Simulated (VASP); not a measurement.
Wanted: the native input for a VASP 6.6.1 run.

```
Task                    : single point
Functional              : PBE
Potentials or basis     : VASP PAW PBE potentials, release 64 (Cs_sv, Si, F)
Cutoff                  : 520 eV
k mesh                  : 6 × 6 × 6
Occupations             : fermi-dirac, width 0.1 eV
Spin                    : no spin polarisation
Dipole correction       : no
k mesh for the DOS      : 9 × 9 × 9
Occupations for the DOS : tetrahedron
Further INCAR settings  : ALGO = Normal; EDIFF = 1e-06
```

Cs3SiF6:

```
CELL_PARAMETERS angstrom
0.00000 4.65373 4.65373
4.65373 0.00000 4.65373
4.65373 4.65373 0.00000
ATOMIC_POSITIONS crystal
Cs 0.75000 0.75000 0.75000
Cs 0.25000 0.25000 0.25000
Cs 0.00000 0.00000 0.00000
Si 0.50000 0.50000 0.50000
F 0.29650 0.70350 0.70350
F 0.70350 0.29650 0.70350
F 0.70350 0.29650 0.29650
F 0.29650 0.70350 0.29650
F 0.70350 0.70350 0.29650
F 0.29650 0.29650 0.70350
```

These files were run (other wordings do the same):

POSCAR

```
Cs3SiF6
1.0
    0.0000000000      4.6537300000      4.6537300000
    4.6537300000      0.0000000000      4.6537300000
    4.6537300000      4.6537300000      0.0000000000
Cs Si F
3 1 6
Direct
    0.7500000000      0.7500000000      0.7500000000
    0.2500000000      0.2500000000      0.2500000000
    0.0000000000      0.0000000000      0.0000000000
    0.5000000000      0.5000000000      0.5000000000
    0.2965000000      0.7035000000      0.7035000000
    0.7035000000      0.2965000000      0.7035000000
    0.7035000000      0.2965000000      0.2965000000
    0.2965000000      0.7035000000      0.2965000000
    0.7035000000      0.7035000000      0.2965000000
    0.2965000000      0.2965000000      0.7035000000
```

INCAR.step1

```
SYSTEM = Cs3SiF6
ALGO = Normal
EDIFF = 1E-6
ENCUT = 520
GGA = PE
ISIF = 2
ISMEAR = -1
LASPH = .True.
LCHARG = .True.
LREAL = .False.
LWAVE = .False.
NBANDS = 48
NELM = 80
PREC = Accurate
SIGMA = 0.1
```

KPOINTS.step1

```
k-points
0
Gamma
  6 6 6
  0 0 0
```

INCAR.step2

```
SYSTEM = Cs3SiF6
ALGO = Normal
EDIFF = 1E-6
ENCUT = 520
GGA = PE
ICHARG = 11
ISIF = 2
ISMEAR = -5
LASPH = .True.
LCHARG = .False.
LORBIT = 10
LREAL = .False.
LWAVE = .False.
NEDOS = 1001
NELM = 80
PREC = Accurate
SIGMA = 0.1
```

KPOINTS.step2

```
k-points
0
Gamma
  9 9 9
  0 0 0
```

Potentials or basis: VASP PAW PBE potentials, release 64 (Cs_sv, Si, F).

Run with:

```sh
$ cat potpaw_PBE.64/Cs_sv/POTCAR potpaw_PBE.64/Si/POTCAR potpaw_PBE.64/F/POTCAR > POTCAR
$ cp INCAR.step1 INCAR
$ cp KPOINTS.step1 KPOINTS
$ mpirun -np 1 vasp_std > vasp.out
$ cp INCAR.step2 INCAR
$ cp KPOINTS.step2 KPOINTS
$ mpirun -np 1 vasp_std > vasp.out
```

It gave:

```yaml
Valence_electrons_inside_the_program's_atomic_spheres: Cs 6.57, 6.63 (each value once); Si 1.33; F 6.09
```

Caveat: an odd number of electrons without spin polarisation forces a metal; a magnetic or distorted state may lie lower.

It took 6.4 min on 1 thread of Intel(R) Xeon(R) Platinum 8259CL CPU @ 2.50GHz (Skylake/Cascade Lake), on a shared host, peak memory 0.47 GiB.
